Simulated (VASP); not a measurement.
# Mg (I4/mmm) in VASP: notebook

Runs on Mg. Level: PBEsol. Tasks: single point.

Everything below comes from runs of VASP 6.6.1. Logs are shortened: lines on timing, memory, paths and dates and some standing lists are left out, and cuts for length are marked.

### 1 The cell of the first run

It takes space group I4/mmm (No. 139, tetragonal). Conventional cell: a = 2.828 Å, b = 2.828 Å, c = 5.655 Å, α = 90.00°, β = 90.00°, γ = 90.00°. Within 3.7 Å of Mg (site symmetry 4/mmm) lie 12 Mg at 2.83 to 3.46 Å.

### 2 Single point, PBEsol

Contents of INCAR:

```
SYSTEM = Mg
  ALGO = Normal
  EDIFF = 1E-6
  ENCUT = 520
  GGA = PS
  ISIF = 2
  ISMEAR = 0
  LASPH = .True.
  LCHARG = .False.
  LREAL = .False.
  LWAVE = .False.
  NBANDS = 7
  NELM = 60
  PREC = Accurate
  SIGMA = 0.15
```

Contents of KPOINTS:

```
k-points
0
Gamma
  20 20 20
  0 0 0
```

Contents of POSCAR:

```
Mg
1.0
    0.0000000000      1.9995054480      2.8273007035
    1.9995054480      0.0000000000      2.8273007035
    1.9995054480      1.9995054480      0.0000000000
Mg
1
Direct
    0.0000000000      0.0000000000      0.0000000000
```

Potentials or basis: VASP PAW PBE potentials, release 64 (Mg).

The run is started by

```console
$ cat potpaw_PBE.64/Mg/POTCAR > POTCAR
$ mpirun -np 1 vasp_std > vasp.out
```

OUTCAR:

```text
SYSTEM = Mg
   EDIFF = 1E-6
   ENCUT = 520
   GGA = PS
   ISIF = 2
   ISMEAR = 0
   LASPH = .True.
   LREAL = .False.
   NELM = 60
   PREC = Accurate

 ion  position               nearest neighbor table
   1  0.000  0.000  0.000-

  LATTYP: Found a body centered tetragonal cell.
 ALAT       =     2.8277277226
 C/A-ratio  =     1.9996979772

  Lattice vectors:

 A1 = (  -1.9995054480,   0.0000000000,   2.8273007035)
 A2 = (   1.9995054480,   0.0000000000,   2.8273007035)
 A3 = (   0.0000000000,   1.9995054480,  -2.8273007035)

Analysis of symmetry for initial positions (statically):
=====================================================================
 Subroutine PRICEL returns:
 Original cell was already a primitive cell.

 Routine SETGRP: Setting up the symmetry group for a
 body centered tetragonal supercell.

 Subroutine GETGRP returns: Found 16 space group operations
 (whereof 16 operations were pure point group operations)
 out of a pool of 16 trial point group operations.

The static configuration has the point symmetry D_4h.

Analysis of symmetry for dynamics (positions and initial velocities):
=====================================================================
 Subroutine PRICEL returns:
 Original cell was already a primitive cell.

 Routine SETGRP: Setting up the symmetry group for a
 body centered tetragonal supercell.

 Subroutine GETGRP returns: Found 16 space group operations
 (whereof 16 operations were pure point group operations)
 out of a pool of 16 trial point group operations.

The dynamic configuration has the point symmetry D_4h.

 Subroutine INISYM returns: Found 16 space group operations
 (whereof 16 operations are pure point group operations),
 and found     1 'primitive' translations

----------------------------------------------------------------------------------------

                                     Primitive cell

  volume of cell :      22.6072

  direct lattice vectors                    reciprocal lattice vectors
     0.000000000  1.999505448  2.827300704    -0.250061834  0.250061834  0.176847125
     1.999505448  0.000000000  2.827300704     0.250061834 -0.250061834  0.176847125
     1.999505448  1.999505448  0.000000000     0.250061834  0.250061834 -0.176847125

  length of vectors
     3.462896375  3.462896375  2.827727723     0.395394420  0.395394420  0.395394420

  position of ions in fractional coordinates (direct lattice)
     0.000000000  0.000000000  0.000000000

  ion indices of the primitive-cell ions
   primitive index   ion index
                 1           1

----------------------------------------------------------------------------------------

 KPOINTS: k-points

Automatic generation of k-mesh.
 Grid dimensions read from file:
 generate k-points for:   20   20   20

 Generating k-lattice:

  Cartesian coordinates                     Fractional coordinates (reciprocal lattice)
    -0.012503092  0.012503092  0.008842356     0.050000000  0.000000000  0.000000000
     0.012503092 -0.012503092  0.008842356     0.000000000  0.050000000  0.000000000
     0.012503092  0.012503092 -0.008842356     0.000000000  0.000000000  0.050000000

  Length of vectors
     0.019769721  0.019769721  0.019769721

  Shift w.r.t. Gamma in fractional coordinates (k-lattice)
     0.000000000  0.000000000  0.000000000

 Subroutine IBZKPT returns following result:
 ===========================================

 Found    641 irreducible k-points:

 Following reciprocal coordinates:
            Coordinates               Weight
  0.000000  0.000000  0.000000      1.000000
  0.050000  0.000000  0.000000      8.000000
  0.100000  0.000000  0.000000      8.000000
  0.150000  0.000000  0.000000      8.000000
  0.200000  0.000000  0.000000      8.000000
  0.250000  0.000000  0.000000      8.000000
[... 16 lines left out ...]
 -0.400000  0.050000  0.000000      8.000000
 -0.350000  0.050000  0.000000      8.000000
 [... further k-points ...]
   k-points           NKPTS =    641   k-points in BZ     NKDIM =    641   number of bands    NBANDS=      7
   number of dos      NEDOS =    301   number of ions     NIONS =      1
   total plane-waves  NPLWV =  18816
   dimension x,y,z NGX =    28 NGY =   28 NGZ =   24
   dimension x,y,z NGXF=    56 NGYF=   56 NGZF=   48
   ions per type =               1
   NGX,Y,Z   is equivalent  to a cutoff of  13.44, 13.44, 14.11 a.u.
   NGXF,Y,Z  is equivalent  to a cutoff of  26.88, 26.88, 28.22 a.u.
 SYSTEM =  Mg
   PREC   = accura    normal or accurate (medium, high low for compatibility)
   ISTART =      0    job   : 0-new  1-cont  2-samecut
   ICHARG =      2    charge: 1-file 2-atom 10-const
   ISPIN  =      1    spin polarized calculation?
   LNONCOLLINEAR =      F non collinear calculations
   LSORBIT =      F    spin-orbit coupling
   LASPH  =      T    aspherical Exc in radial PAW
   ENCUT  =  520.0 eV  38.22 Ry    6.18 a.u.   6.44  6.44  5.26*2*pi/ulx,y,z
   NELM   =     60;   NELMIN=  2; NELMDL= -5     # of ELM steps
   EDIFF  = 0.1E-05   stopping-criterion for ELM
   LREAL  =      F    real-space projection
   EDIFFG = 0.1E-04   stopping-criterion for IOM
   NSW    =      0    number of steps for IOM
   IBRION =     -1    ionic relax: 0-MD 1-quasi-New 2-CG
   NFREE  =      0    steps in history (QN), initial steepest desc. (CG)
   ISIF   =      2    stress and relaxation
   ISYM   =      2    0-nonsym 1-usesym 2-fastsym
   POTIM  = 0.5000    time-step for ionic-motion
   TEBEG  =    0.0;   TEEND  =   0.0 temperature during run
   PSTRESS=    0.0 pullay stress
   NELECT =       2.0000    total number of electrons
   NUPDOWN=      -1.0000    fix difference up-down
   EMIN   =  10.00;   EMAX   =-10.00  energy-range for DOS
   EFERMI =   0.00;   METHOD = LEGACY
   ISMEAR =     0;   SIGMA  =   0.15  broadening in eV -4-tet -1-fermi 0-gaus
   EFERMI_NEDOS =   21; number of points for ismear=-14 and -15
   IALGO  =     38    algorithm
   IMIX   =      4    mixing-type and parameters
     AMIX     =   0.40;   BMIX     =  1.00
     AMIX_MAG =   1.60;   BMIX_MAG =  1.00
  volume/ion in A,a.u.               =      22.61       152.56
  Fermi-wavevector in a.u.,A,eV,Ry     =   0.729462  1.378483  7.239854  0.532114
  Thomas-Fermi vector in A             =   1.821189
   LORBIT       =      0    0 simple, 1 ext, 2 COOP (PROOUT), +10 PAW based schemes
   GGA     = PS    functional components
   LHFCALC =     F    Hartree Fock is set to
   AEXX    =    0.0000 exact exchange contribution
   IVDW    =     0    specifies the selected vdW correction
   LEPSILON=     F    determine dielectric tensor
   LRPA    =     F    only Hartree local field effects (RPA)
 non-spin polarized calculation
 Gauss-broadening in eV      SIGMA  =   0.15
  energy-cutoff  :      520.00
  volume of cell :       22.61
 maximum number of plane-waves:       631
 NGX is ok and might be reduce to    28

 number of electron       2.0000000 magnetization

 Free energy of the ion-electron system (eV)
  ---------------------------------------------------
  ext. energy  EPLUGINS =         0.00000000
  ---------------------------------------------------
  free energy    TOTEN  =        -1.51422553 eV

  energy without entropy =       -1.50869582  energy(sigma->0) =       -1.51146068

 E-fermi :   2.6936     XC(G=0):  -8.5747

 val. band max:        2.6886190641   @ k =  -0.3500   0.0500   0.3500
 cond. band min:       2.6982273949   @ k =  -0.4500   0.1500   0.0000
 fundamental gap:      0.0096083309
 Fermi energy:         2.6935718904

 k-point     1 :       0.0000    0.0000    0.0000
  band No.  band energies     occupation
      1      -4.3267      2.00000
      2      12.9447      0.00000
      3      13.5206      0.00000
      4      14.2442      0.00000
      5      17.2239      0.00000
      6      17.2239      0.00000
      7      17.7014      0.00000

 k-point     2 :       0.0500    0.0000    0.0000
  band No.  band energies     occupation
      1      -4.2677      2.00000
      2      12.4171      0.00000
      3      13.8731      0.00000
      4      14.1218      0.00000
      5      16.1744      0.00000
      6      17.0574      0.00000
      7      17.9234      0.00000

 k-point     3 :       0.1000    0.0000    0.0000
  band No.  band energies     occupation
      1      -4.0909      2.00000
      2      11.7426      0.00000
      3      12.8848      0.00000
      4      14.7519      0.00000
      5      15.1343      0.00000
      6      16.8453      0.00000
      7      18.2411      0.00000

 k-point     4 :       0.1500    0.0000    0.0000
  band No.  band energies     occupation
      1      -3.7971      2.00000
      2      11.0003      0.00000
      3      11.6194      0.00000
      4      13.8976      0.00000
      5      15.8783      0.00000
      6      16.7050      0.00000
      7      18.5508      0.00000

 k-point     5 :       0.2000    0.0000    0.0000
  band No.  band energies     occupation
      1      -3.3874      2.00000
      2       9.6912      0.00000
      3      10.8811      0.00000
      4      13.0966      0.00000
      5      16.6322      0.00000
      6      16.6495      0.00000
      7      19.0051      0.00000

 k-point     6 :       0.2500    0.0000    0.0000
  band No.  band energies     occupation
      1      -2.8634      2.00000
      2       8.1602      0.00000
      3      10.4699      0.00000
      4      12.3903      0.00000
      5      16.6801      0.00000
      6      17.2023      0.00000
      7      19.7195      0.00000

 k-point     7 :       0.3000    0.0000    0.0000
  band No.  band energies     occupation
      1      -2.2270      2.00000
      2       6.6561      0.00000
      3      10.1898      0.00000
      4      11.7687      0.00000
      5      16.7945      0.00000
      6      17.6419      0.00000
      7      20.5313      0.00000
[... 121 lines left out ...]
 k-point    20 :       0.4500    0.0500    0.0000
  band No.  band energies     occupation
      1      -0.2252      2.00000
      2       3.3897      0.00000
      3       8.6630      0.00000
      4      11.9577      0.00000
      5      16.8570      0.00000
      6      18.1905      0.00000
      7      20.3291      0.00000

 k-point    21 :       0.5000    0.0500    0.0000
  band No.  band energies     occupation
      1       0.7379      2.00000
      2       2.2119      1.99999
      3       8.7484      0.00000
      4      11.6637      0.00000
      5      17.2260      0.00000
      6      18.6813      0.00000
      7      19.7502      0.00000

 k-point    22 :      -0.4500    0.0500    0.0000
  band No.  band energies     occupation
      1       0.9164      2.00000
      2       2.0173      2.00000
      3       8.9393      0.00000
      4      11.4653      0.00000
      5      17.5778      0.00000
      6      19.1921      0.00000
      7      19.3771      0.00000

 k-point    23 :      -0.4000    0.0500    0.0000
  band No.  band energies     occupation
      1      -0.0400      2.00000
      2       3.1573      0.00001
      3       9.2331      0.00000
      4      11.3663      0.00000
      5      17.7466      0.00000
      6      19.2276      0.00000
      7      19.3748      0.00000

 k-point    24 :      -0.3500    0.0500    0.0000
  band No.  band energies     occupation
      1      -0.9478      2.00000
      2       4.4482      0.00000
      3       9.6268      0.00000
      4      11.3694      0.00000
      5      17.6652      0.00000
      6      18.6887      0.00000
      7      19.8034      0.00000

 [... further k-points ...]

------------------------ aborting loop because EDIFF is reached ----------------------------------------

  FORCE on cell =-STRESS in cart. coord.  units (eV):
  Direction    XX          YY          ZZ          XY          YZ          ZX
  --------------------------------------------------------------------------------------
  -------------------------------------------------------------------------------------
  Total        0.9200600      0.9200600     -0.9371757      0.0000000     -0.0000000      0.0000000
  in kB       65.2047977     65.2047977    -66.4177896      0.0000000     -0.0000000      0.0000000
  external PRESSURE =      21.3306019 kB  Pullay stress =       0.0000000 kB

 VOLUME and BASIS-vectors are now :
 -----------------------------------------------------------------------------
  energy-cutoff  :      520.00
  volume of cell :       22.61
      direct lattice vectors                 reciprocal lattice vectors
     0.000000000  1.999505448  2.827300704    -0.250061834  0.250061834  0.176847125
     1.999505448  0.000000000  2.827300704     0.250061834 -0.250061834  0.176847125
     1.999505448  1.999505448  0.000000000     0.250061834  0.250061834 -0.176847125

 POSITION                                       TOTAL-FORCE (eV/Angst)
 -----------------------------------------------------------------------------------
      0.00000      0.00000      0.00000         0.000000      0.000000      0.000000
 -----------------------------------------------------------------------------------
    total drift:                               -0.000000      0.000000      0.000000

  FREE ENERGIE OF THE ION-ELECTRON SYSTEM (eV)
  ---------------------------------------------------
  free  energy   TOTEN  =        -1.5142255340 eV

  energy  without entropy=       -1.5086958209  energy(sigma->0) =       -1.51146068
```

Run time: 64 s. Hardware: 1 thread of AMD EPYC 7R13 (Zen 3), shared host; peak memory 0.21 GiB.

What came out:

```
Free energy            : -1.5142 eV
Pressure               : 2.1 GPa
Band gap on the k mesh : zero (bands 1 and 2 overlap by 4.82 eV)
```

Caveat: the stress differs along the axes, from -7 to 7 GPa; the PAW data sets were made with another functional, which shifts forces and pressure a little.

### 3 Single point, PBEsol

Contents of INCAR:

```
SYSTEM = Mg
PREC     = Accurate       ! precision mode
ENCUT    = 520            ! plane-wave cutoff, eV
EDIFF    = 1E-7           ! SCF threshold, eV
ISMEAR   = 0              ! smearing method
SIGMA    = 0.15           ! smearing width, eV
LREAL    = .False.        ! projectors in reciprocal space
LASPH    = .True.         ! aspherical terms in the spheres
NELM     = 80             ! most SCF steps
ALGO     = Fast           ! electronic algorithm
ISIF     = 2              ! what is computed and relaxed
LWAVE    = .False.        ! write WAVECAR
LCHARG   = .False.        ! write CHGCAR
GGA      = PS             ! functional
NBANDS   = 7              ! bands
```

Contents of KPOINTS:

```
regular mesh
0
Gamma
  20 20 20
  0 0 0
```

Contents of POSCAR:

```
Mg
1.0
    0.0000000000      2.3691874296      2.0138093152
    2.3691874296      0.0000000000      2.0138093152
    2.3691874296      2.3691874296      0.0000000000
Mg
1
Direct
    0.0000000000      0.0000000000      0.0000000000
```

Potentials or basis: VASP PAW PBE potentials, release 64 (Mg).

The run is started by

```console
$ cat potpaw_PBE.64/Mg/POTCAR > POTCAR
$ mpirun -np 1 vasp_std > vasp.out
```

Run time: 58 s. Hardware: 1 thread of AMD EPYC 7R13 (Zen 3), shared host; peak memory 0.2 GiB.

The run converged. Its results:

| Quantity | Value |
| --- | --- |
| Free energy | -1.7061 eV |
| Pressure | -0.1 GPa |
| Band gap on the k mesh | zero (bands 1 and 2 overlap by 3.14 eV) |

Stress tensor (GPa, compression positive):
```
-0.34  0.00  0.00
 0.00 -0.34  0.00
 0.00  0.00  0.51
```

Levels at points of the mesh, in eV from the Fermi level:
| k point | band 1 | band 2 | band 3 | band 4 | band 5 |
| --- | --- | --- | --- | --- | --- |
| (0.00, 0.00, 0.00) | -7.01 | 12.35 | 12.35 | 13.42 | 14.48 |
| (0.50, 0.00, 0.00) | -1.70 | -1.22 | 9.92 | 10.70 | 11.60 |
| (0.50, 0.50, 0.00) | 1.39 | 2.43 | 5.03 | 5.44 | 5.44 |
| (0.50, 0.00, 0.50) | -0.90 | -0.02 | 6.95 | 7.80 | 8.29 |

Caveat: the PAW data sets were made with another functional, which shifts forces and pressure a little.

The gap in the log of VASP goes by the Fermi energy; the results here count the filled bands.